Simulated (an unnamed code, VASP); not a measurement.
Two plane-wave programs on PH3Ru16

```
Ru P H
1.0
     5.40000    0.00000    0.00000
     2.70000    4.67654    0.00000
     0.00000    0.00000   22.91520
Ru P H
16 1 3
Cartesian
  5.4000 1.5588 2.5000
  2.7000 1.5588 2.5000
  6.7500 3.8971 2.5000
  4.0500 3.8971 2.5000
  0.0000 0.0000 4.6384
  2.7000 0.0000 4.6384
  1.3500 2.3383 4.6384
  4.0500 2.3383 4.6384
  5.3922 1.5580 6.7512
  2.7087 1.5576 6.7512
  6.7498 3.8945 6.7413
  4.0491 3.8994 6.7592
  0.0077 -0.0017 8.9353
  2.6923 -0.0018 8.9349
  1.3507 2.3235 8.8090
  4.0509 2.2991 8.8293
  1.3503 -0.1254 10.7760
  4.0495 3.4246 11.6559
  1.3512 0.8932 11.7750
  -1.3502 0.0035 10.0770
```

Alike in both runs: task single point; functional PBE; dispersion D3(BJ); k mesh 2 × 2 × 1; occupations methfessel-paxton of order 1, width 0.1 eV; no spin polarisation.

|  | VASP | unnamed code |
| --- | --- | --- |
| version | VASP 6.6.1 | unnamed code |
| potentials or method | VASP PAW PBE potentials, release 64 (Ru_pv, P, H) | scalar-relativistic, plane waves, PAW |
| plane-wave cutoff (eV) | 400 | 420 |
| valence electrons in the cell | 232 | 264 |

VASP gave:

| Property | Result |
| --- | --- |
| rms of the force components (eV/Å) | 0.413 |

What did the unnamed code give for the same quantities?

rms of the force components (eV/Å): 0.414.

Atom by atom the forces differ by 0.007 eV/Å (rms over components). VASP's potentials hold 232 valence electrons a cell and the unnamed code's 264, so a difference there can come from the potentials and not from the codes.

The k mesh is coarse, so the values compare programs but aren't converged.

Time and hardware:

- unnamed code: 11 s of wall time on 1 NVIDIA H100 GPU, with 2 threads of an AMD EPYC 7R13 (Zen 3).

Each time is that of a single run on a shared host, so it is rough. A time includes anything else that the run computed. The unnamed code was a development build.
